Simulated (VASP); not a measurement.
ZrS2: single point with PBEsol

ZrS2:

```
CELL_PARAMETERS angstrom
3.66661 0.00000 0.00000
-1.83330 3.17538 0.00000
0.00000 0.00000 6.00053
ATOMIC_POSITIONS crystal
Zr 0.00000 0.00000 0.00000
S 0.33333 0.66667 0.23791
S 0.66667 0.33333 0.76209
```

| Property | Result |
| --- | --- |
| Program | VASP 6.6.1 |
| Task | single point |
| Functional | PBEsol |
| Potentials or basis | VASP PAW PBE potentials, release 64 (Zr_sv, S) |
| Cutoff | 500 eV |
| k mesh | 8 × 8 × 5 |
| Occupations | fermi-dirac, width 0.05 eV |
| Spin | no spin polarisation |

```json
{"Pressure": "-0.7 GPa", "Largest force": "0.099 eV/Å", "Band gap on the k mesh": "0.97 eV (least direct gap 1.60 eV)"}
```

Forces in eV/Å, atoms in the order of the input:
```
Zr   0.000  0.000  0.000
S    0.000  0.000  0.099
S    0.000  0.000 -0.099
```

Stress tensor (GPa, compression positive):
```
-1.20  0.00  0.00
 0.00 -1.20  0.00
 0.00  0.00  0.28
```

Levels at points of the mesh, in eV from the valence-band top:
```
           k point  band 8  band 9  band 10  band 11  band 12  band 13  band 14  band 15  band 16  band 17
(0.00, 0.00, 0.00)   -2.85   -2.85    -0.07    -0.07    -0.06     1.54     1.54     2.41     5.10     5.10
(0.50, 0.00, 0.00)   -2.63   -2.51    -2.45    -1.72    -1.18     1.13     3.28     3.55     5.82     6.03
```

Wall time 31 s on 1 thread of Intel(R) Xeon(R) Platinum 8488C (Sapphire Rapids) (shared host), peak memory 0.21 GiB.

Caveat: the PAW data sets were made with another functional, which shifts forces and pressure a little; this functional lacks dispersion, which binds layers or chains, so the pressure and a relaxed spacing across them are unreliable. A k mesh can miss the band edges.
